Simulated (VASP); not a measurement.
# SnTe (Pm-3m) in VASP: notebook

Aim: see how the results for SnTe move with the level of theory and the settings. Levels: PBEsol, PBE. Tasks: elastic constants.

All numbers are computed with VASP 6.6.1; they aren't measurements. Logs are shortened: lines on timing, memory, paths and dates and some standing lists are left out, and cuts for length are marked.

### 1 The cell of the first run

The structure is cubic, space group Pm-3m (No. 221). Conventional cell: a = 3.905 Å, b = 3.905 Å, c = 3.905 Å, α = 90.00°, β = 90.00°, γ = 90.00°. Within 4.4 Å of Te (site symmetry m-3m) lie 8 Sn at 3.38 Å and 6 Te at 3.90 Å. Sn (site symmetry m-3m) has 8 Te at 3.38 Å and 6 Sn at 3.90 Å within 4.4 Å.

### 2 Elastic constants, PBEsol

INCAR reads:

```
PREC = Accurate
ENCUT = 600
EDIFF = 1E-8
ISMEAR = -1
SIGMA = 0.05
LREAL = False
LASPH = True
NELM = 60
ALGO = Normal
ISIF = 3
LWAVE = False
LCHARG = True
GGA = PS
IBRION = 6
NFREE = 2
POTIM = 0.015
NSW = 1
```

KPOINTS reads:

```
Automatic mesh
0
Gamma
  5 5 5
```

POSCAR reads:

```
SnTe
1.0
    3.9047000000      0.0000000000      0.0000000000
    0.0000000000      3.9047000000      0.0000000000
    0.0000000000      0.0000000000      3.9047000000
Te Sn
1 1
Direct
    0.5000000000      0.5000000000      0.5000000000
    0.0000000000      0.0000000000      0.0000000000
```

Potentials or basis: VASP PAW PBE potentials, release 64 (Te, Sn_d).

Run with:

```console
> cat potpaw_PBE.64/Te/POTCAR potpaw_PBE.64/Sn_d/POTCAR > POTCAR
> mpirun -np 1 vasp_std > vasp.out
```

OUTCAR:

```text
PREC = Accurate
   ENCUT = 600
   EDIFF = 1E-8
   ISMEAR = -1
   LREAL = False
   LASPH = True
   NELM = 60
   ISIF = 3
   GGA = PS
   IBRION = 6
   NFREE = 2
   POTIM = 0.015
   NSW = 1

 ion  position               nearest neighbor table
   1  0.500  0.500  0.500-   2 3.38   2 3.38   2 3.38   2 3.38   2 3.38   2 3.38   2 3.38   2 3.38

   2  0.000  0.000  0.000-   1 3.38   1 3.38   1 3.38   1 3.38   1 3.38   1 3.38   1 3.38   1 3.38

  LATTYP: Found a simple cubic cell.
 ALAT       =     3.9047000000

  Lattice vectors:

 A1 = (   3.9047000000,   0.0000000000,   0.0000000000)
 A2 = (   0.0000000000,   3.9047000000,   0.0000000000)
 A3 = (   0.0000000000,   0.0000000000,   3.9047000000)

Analysis of symmetry for initial positions (statically):
=====================================================================
 Subroutine PRICEL returns:
 Original cell was already a primitive cell.

 Routine SETGRP: Setting up the symmetry group for a
 simple cubic supercell.

 Subroutine GETGRP returns: Found 48 space group operations
 (whereof 48 operations were pure point group operations)
 out of a pool of 48 trial point group operations.

The static configuration has the point symmetry O_h .

Analysis of symmetry for dynamics (positions and initial velocities):
=====================================================================
 Subroutine PRICEL returns:
 Original cell was already a primitive cell.

 Routine SETGRP: Setting up the symmetry group for a
 simple cubic supercell.

 Subroutine GETGRP returns: Found 48 space group operations
 (whereof 48 operations were pure point group operations)
 out of a pool of 48 trial point group operations.

The dynamic configuration has the point symmetry O_h .

 Subroutine INISYM returns: Found 48 space group operations
 (whereof 48 operations are pure point group operations),
 and found     1 'primitive' translations

----------------------------------------------------------------------------------------

                                     Primitive cell
[... 625 lines left out ...]
  ---------------------------------------------------
  free energy    TOTEN  =        -7.90824895 eV

  energy without entropy =       -7.89932868  energy(sigma->0) =       -7.90378882

 E-fermi :   6.9775     XC(G=0): -10.0105

 val. band max:        6.7649161381   @ k =   0.2000   0.2000   0.0000
 cond. band min:       7.0248720043   @ k =   0.2000   0.2000   0.2000
 fundamental gap:      0.2599558662
 Fermi energy:         6.9774747905

 k-point     1 :       0.0000    0.0000    0.0000
  band No.  band energies     occupation
      1     -14.6172      2.00000
      2     -14.6172      2.00000
      3     -14.5793      2.00000
      4     -14.5793      2.00000
      5     -14.5793      2.00000
      6      -5.4274      2.00000
      7       1.5508      2.00000
      8       5.1740      2.00000
      9       5.1740      2.00000
     10       5.1746      2.00000
     11      10.4401      0.00000
     12      10.4423      0.00000
     13      12.2306      0.00000
     14      12.2312      0.00000
[... 316 lines left out ...]
  FREE ENERGIE OF THE ION-ELECTRON SYSTEM (eV)
  ---------------------------------------------------
  free  energy   TOTEN  =        -7.9082489526 eV

  energy  without entropy=       -7.8993286795  energy(sigma->0) =       -7.90378882

 INTERNAL STRAIN TENSORS FROM STRAINED CELLS
 ============================================

 INTERNAL STRAIN TENSOR FOR ION    1 for displacements in x,y,z  (eV/Angst):
          X           Y           Z          XY          YZ          ZX
  --------------------------------------------------------------------------------
  x     0.00000     0.00000     0.00000     0.00000     0.00000     0.00000
  y     0.00000     0.00000     0.00000     0.00000     0.00000     0.00000
  z     0.00000     0.00000     0.00000     0.00000     0.00000     0.00000

 INTERNAL STRAIN TENSORS FROM DISPLACED ATOMS
 ============================================

 INTERNAL STRAIN TENSOR FOR ION    1 for displacements in x,y,z  (eV/Angst):
          X           Y           Z          XY          YZ          ZX
  --------------------------------------------------------------------------------
  x     0.00000     0.00000     0.00000     0.00000     0.00000     0.00000
  y     0.00000     0.00000     0.00000     0.00000     0.00000     0.00000
  z     0.00000     0.00000     0.00000     0.00000     0.00000     0.00000

 INTERNAL STRAIN TENSOR FOR ION    2 for displacements in x,y,z  (eV/Angst):
          X           Y           Z          XY          YZ          ZX
  --------------------------------------------------------------------------------
  x     0.00000     0.00000     0.00000     0.00000     0.00000     0.00000
  y     0.00000     0.00000     0.00000     0.00000     0.00000     0.00000
  z     0.00000     0.00000     0.00000     0.00000     0.00000     0.00000

 Eigenvectors and eigenvalues of the dynamical matrix
 ----------------------------------------------------

   1 f  =    0.003491 THz     0.021936 2PiTHz    0.116453 cm-1     0.014438 meV
             X         Y         Z           dx          dy          dz
      1.952350  1.952350  1.952350     0.037439   -0.178966    0.697640
      0.000000  0.000000  0.000000     0.035961   -0.171900    0.670094
[... 21 lines left out ...]
   6 f/i=    1.672971 THz    10.511585 2PiTHz   55.804299 cm-1     6.918848 meV
             X         Y         Z           dx          dy          dz
      1.952350  1.952350  1.952350    -0.690884    0.012029    0.049016
      0.000000  0.000000  0.000000     0.719285   -0.012523   -0.051031

--------------------------------------------------------------------------------------------------------

 ELASTIC MODULI CONTR FROM IONIC RELAXATION (kBar)
 Direction    XX          YY          ZZ          XY          YZ          ZX
 --------------------------------------------------------------------------------
 XX           0.0000      0.0000      0.0000      0.0000      0.0000      0.0000
 YY           0.0000      0.0000      0.0000      0.0000      0.0000      0.0000
 ZZ           0.0000      0.0000      0.0000      0.0000      0.0000      0.0000
 XY           0.0000      0.0000      0.0000      0.0000      0.0000      0.0000
 YZ           0.0000      0.0000      0.0000      0.0000      0.0000      0.0000
 ZX           0.0000      0.0000      0.0000      0.0000      0.0000      0.0000
 --------------------------------------------------------------------------------

 TOTAL ELASTIC MODULI (kBar)
 Direction    XX          YY          ZZ          XY          YZ          ZX
 --------------------------------------------------------------------------------
 XX         664.2665    303.6421    303.6421     -0.0000      0.0000      0.0000
 YY         303.6421    664.2665    303.6421     -0.0000     -0.0000     -0.0000
 ZZ         303.6421    303.6421    664.2665     -0.0000      0.0000      0.0000
 XY          -0.0000     -0.0000     -0.0000    223.8554      0.0000      0.0000
 YZ           0.0000     -0.0000      0.0000      0.0000    223.8554      0.0000
 ZX           0.0000     -0.0000      0.0000      0.0000      0.0000    223.8554
 --------------------------------------------------------------------------------
```

OSZICAR:

```text
N       E                     dE             d eps       ncg     rms          rms(c)
DAV:   1     0.127721056209E+03    0.12772E+03   -0.10628E+04   280   0.184E+03
DAV:   2     0.329333814728E+01   -0.12443E+03   -0.12265E+03   298   0.395E+02
DAV:   3    -0.771140178237E+01   -0.11005E+02   -0.10690E+02   382   0.101E+02
[... 200 lines left out ...]
DAV:   3    -0.790824300381E+01   -0.41633E-04   -0.66093E-04   660   0.256E-01    0.676E-02
DAV:   4    -0.790824739945E+01   -0.43956E-05   -0.51137E-05   768   0.793E-02    0.349E-02
DAV:   5    -0.790824893303E+01   -0.15336E-05   -0.23557E-06   618   0.182E-02    0.348E-03
DAV:   6    -0.790824896128E+01   -0.28246E-07   -0.20713E-07   660   0.399E-03    0.121E-03
DAV:   7    -0.790824895257E+01    0.87125E-08   -0.21134E-08   478   0.119E-03
  17 F= -.79082490E+01 E0= -.79037888E+01  d E =-.892027E-02
```

Run time: 99 s. Hardware: 1 thread of Intel Xeon 6975P-C (Granite Rapids), shared host; peak memory 0.23 GiB.

Results:

| Item | Value |
| --- | --- |
| Elastic constants C11, C12, C44 | 63, 27, 22 GPa |
| Voigt bulk modulus | 39 GPa |
| Highest phonon frequency at Γ, LO-TO splitting left out | 0 cm⁻¹ |
| Most unstable mode | 56i cm⁻¹ |

Phonon frequencies in cm⁻¹ (negative: imaginary):
| q point | frequencies |
| --- | --- |
| (0.000, 0.000, 0.000) | -56 -56 -56 0 0 0 |

Elastic tensor in Voigt notation (GPa, in the Cartesian axes of the cell as first typed):
```
63 27 27  0  0  0
27 63 27  0  0  0
27 27 63  0  0  0
 0  0  0 22  0  0
 0  0  0  0 22  0
 0  0  0  0  0 22
```

Clamped-ion elastic tensor (GPa):
```
63 27 27  0  0  0
27 63 27  0  0  0
27 27 63  0  0  0
 0  0  0 22  0  0
 0  0  0  0 22  0
 0  0  0  0  0 22
```

Pressure term: the cell is under a tension of 3.2 GPa (a pressure of −3.2 GPa), the mean of the first three numbers on the first "in kB" line of OUTCAR. By the convention of its IBRION = 6 tables, VASP leaves the pressure out of the nine constants of the upper-left block (C11, C12, …, C33). The slopes of stress against strain, which give the moduli and decide stability, include it. So 3.2 GPa was taken from those nine, and the others, such as C44, are unchanged. That makes C11 63 GPa in place of 66, and the Voigt bulk modulus 39 GPa in place of 42. The table in the OUTCAR excerpt is as VASP printed it.

Caveat: the cell is under stress, which shifts elastic constants; some modes are imaginary; the PAW data sets were made with another functional, which shifts forces and pressure a little; spin-orbit coupling is left out, which moves the levels of the heavy elements.

### 3 Elastic constants, PBE

INCAR reads:

```
SYSTEM = SnTe
ALGO = Normal
EDIFF = 1E-8
ENCUT = 600
GGA = PE
IBRION = 6
ISIF = 3
ISMEAR = -1
LASPH = .True.
LCHARG = .True.
LREAL = .False.
LWAVE = .False.
NELM = 60
NFREE = 2
NSW = 1
POTIM = 0.015
PREC = Accurate
SIGMA = 0.05
```

KPOINTS reads:

```
k-points
0
Gamma
  5 5 5
  0 0 0
```

POSCAR is that of step 2.

Potentials or basis: VASP PAW PBE potentials, release 64 (Te, Sn_d).

Run with:

```console
> cat potpaw_PBE.64/Te/POTCAR potpaw_PBE.64/Sn_d/POTCAR > POTCAR
> mpirun -np 1 vasp_std > vasp.out
```

Wall time 2.1 min (1 thread of Intel Xeon 6975P-C (Granite Rapids), shared host); peak memory 0.22 GiB.

It converged, with:

| Item | Value |
| --- | --- |
| Elastic constants C11, C12, C44 | 67, 32, 24 GPa |
| Voigt bulk modulus | 44 GPa |
| Highest phonon frequency at Γ, LO-TO splitting left out | 0 cm⁻¹ |
| Most unstable mode | 51i cm⁻¹ |

Phonon frequencies in cm⁻¹ (negative: imaginary):
```tsv
q point	frequencies
(0.000, 0.000, 0.000)	-51 -51 -51 0 0 0
```

Elastic tensor in Voigt notation (GPa, in the Cartesian axes of the cell as first typed):
```
67 32 32  0  0  0
32 67 32  0  0  0
32 32 67  0  0  0
 0  0  0 24  0  0
 0  0  0  0 24  0
 0  0  0  0  0 24
```

Clamped-ion elastic tensor (GPa):
```
67 32 32  0  0  0
32 67 32  0  0  0
32 32 67  0  0  0
 0  0  0 24  0  0
 0  0  0  0 24  0
 0  0  0  0  0 24
```

Pressure term: here the cell is under a tension of 0.51 GPa (a pressure of −0.51 GPa), so 0.51 GPa was taken from the nine constants of the upper-left block (C11, C12, …, C33).

Caveat: some modes are imaginary; spin-orbit coupling is left out, which moves the levels of the heavy elements.
